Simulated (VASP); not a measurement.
Runs of VASP 6.6.1 on InAs. The structure is that of space group F-43m (No. 216), or close to it. The cells are those of the table. 

| task | cell | smearing | gap on the mesh (eV) | pressure (GPa) |
| --- | --- | --- | --- | --- |
| relaxation of cell and atoms | relaxed to 25 GPa from a = 3.960 Å, angles 60.0°, 2 atoms | gaussian 0.02 eV | 0.86 | 25.0 |
| single point | a = 4.017 Å, angles 60.0°, 2 atoms | gaussian 0.02 eV | 0.66 | 18.9 |
| relaxation of cell and atoms | relaxed to 25 GPa from a = 4.017 Å, angles 60.0°, 2 atoms | gaussian 0.02 eV | 0.86 | 25.0 |
| single point | a = 4.156 Å, angles 60.0°, 2 atoms | gaussian 0.01 eV | 0.15 | 7.6 |
| relaxation of cell and atoms | relaxed to 18.75 GPa from a = 4.017 Å, angles 60.0°, 2 atoms | gaussian 0.02 eV | 0.65 | 18.8 |
| single point | a = 4.236 Å, angles 60.0°, 2 atoms | gaussian 0.1 eV | none | (a) |
| relaxation of cell and atoms | relaxed to 18.75 GPa from a = 4.086 Å, angles 60.0°, 2 atoms | gaussian 0.02 eV | 0.65 | 18.7 |
| single point | a = 4.156 Å, angles 60.0°, 2 atoms | gaussian 0.02 eV | 0.15 | 7.6 |
| relaxation of cell and atoms | relaxed to 12.5 GPa from a = 4.087 Å, angles 60.0°, 2 atoms | gaussian 0.02 eV | 0.40 | 12.5 |
| relaxation of cell and atoms | relaxed to 3 GPa from a = 4.156 Å, angles 60.0°, 2 atoms | gaussian 0.01 eV | none | 3.0 |

Alike in all rows: level PBEsol; potentials or basis VASP PAW PBE potentials, release 64 (In_d, As); no spin polarisation; k mesh 10 × 10 × 10; cutoff (eV) 500.

Problem. Estimate the missing entries.

Solution. (a) 3.1.

Caveats: the PAW data sets were made with another functional, which shifts forces and pressure a little; spin-orbit coupling is left out, which moves the levels of the heavy elements; semilocal functionals underestimate gaps, and a narrow one can read as zero (at least some runs); the cell is relaxed towards a set pressure, so the run minimises the enthalpy, not the energy (at least some runs); the cell stands under pressure (at least some runs).

A k mesh can miss the band edges, and the runs leave out spin-orbit coupling on As, In.

A gap of «none» marks levels without a gap at the run's occupations.

Wall time of the runs with 2 atoms in the input: PBEsol single point (4 runs), 26 to 48 s each; PBEsol cell relaxation (6 runs), 37 s to 2.5 min each. They ran on one MPI rank of Intel Xeon (Emerald Rapids) or Intel Xeon 8481C. Launch command: `mpirun -np 1 vasp_std > vasp.out`. This isn't a like-for-like benchmark. The hosts were shared, so the times are rough.
